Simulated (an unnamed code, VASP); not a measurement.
AlRu: VASP beside the unnamed code

Contents of POSCAR:

```
AlRu
1.0
    2.9168100000      0.0000000000      0.0000000000
    0.0000000000      2.9168100000      0.0000000000
    0.0000000000      0.0000000000      2.9168100000
Al Ru
1 1
Direct
    0.0000000000      0.0000000000      0.0000000000
    0.5000000000      0.5000000000      0.5000000000
```

File INCAR.step1:

```
SYSTEM = AlRu
ALGO = Normal
EDIFF = 1E-4
ENCUT = 520
GGA = PE
ISMEAR = 0
LASPH = .TRUE.
LCHARG = .FALSE.
LREAL = .FALSE.
LWAVE = .TRUE.
NBANDS = 16
NELM = 80
PREC = Accurate
SIGMA = 0.15
```

The input INCAR.step2:

```
SYSTEM = AlRu
ALGO = Normal
EDIFF = 1E-6
ENCUT = 520
ISIF = 2
ISMEAR = 0
ISTART = 1
LASPH = .TRUE.
LCHARG = .FALSE.
LMIXTAU = .TRUE.
LREAL = .FALSE.
LWAVE = .FALSE.
METAGGA = R2SCAN
NBANDS = 16
NELM = 80
PREC = Accurate
SIGMA = 0.15
```

File KPOINTS:

```
k-points
0
G
  16 16 16
  0 0 0
```

Input for the unnamed code:

```yaml
crystal:
  lattice:
    - [2.91681, 0.0, 0.0]
    - [0.0, 2.91681, 0.0]
    - [0.0, 0.0, 2.91681]
  atoms:
    - { symbol: Al, position: [0.0, 0.0, 0.0] }
    - { symbol: Ru, position: [0.5, 0.5, 0.5] }
basis:
  ecutwfc: 500
kpoints:
  mp_grid: { grid: [16, 16, 16] }
hamiltonian:
  xc: r2scan
scf:
  occupations: { method: gaussian, width: 0.15 }
output:
  forces: true
  stress: true
  eigenvalues: true
  write_density: true
  write_potential: true
  elf: true
  volumetric_format: npy
```

Change from the starting cell: strain -0.025 along x and y, -0.025 along z, atoms carried along.

Alike in both runs: task single point; functional r2SCAN; k mesh 16 × 16 × 16; occupations gaussian, width 0.15 eV; no spin polarisation.

|  | VASP | unnamed code |
| --- | --- | --- |
| version | VASP 6.6.1 | unnamed code |
| potentials or method | VASP PAW PBE potentials, release 64 (Al, Ru_pv) | scalar-relativistic, plane waves, PAW |
| plane-wave cutoff (eV) | 520 | 500 |
| valence electrons in the cell | 17 | 19 |

|  | VASP | unnamed code | unnamed code less VASP |
| --- | --- | --- | --- |
| gap on the k mesh at the Fermi level (eV) | none | none | - |
| pressure (GPa) | 17.4 | 17.1 | -0.30 |

VASP's potentials were made for PBE, not for r2SCAN. A gap of «none» marks a metal or a gap that the smearing closes. The functional is the same, so the differences come from potentials, cutoffs and numerics. VASP's potentials hold 17 valence electrons a cell and the unnamed code's 19, so a difference there can come from the potentials and not from the codes.

Run times:

|  | VASP | unnamed code |
| --- | --- | --- |
| wall time | not given | 4.1 s |
| run on | 1 core | 1 thread |
| processor | Intel Xeon 6975P-C (Granite Rapids) | Intel Xeon 6975P-C (Granite Rapids) |
| launch command | `mpirun -np 1 vasp_std > vasp.out` | `dft run input.yaml --threads 1 --pin off --max-ram 2560MiB --backend cpu --events-out ev --progress --plain --runs-dir out` |

Each run was timed once on a host shared with other jobs, which can slow it. A run may also have computed things that aren't shown. The unnamed code was a development build. These times show the scale of the cost.
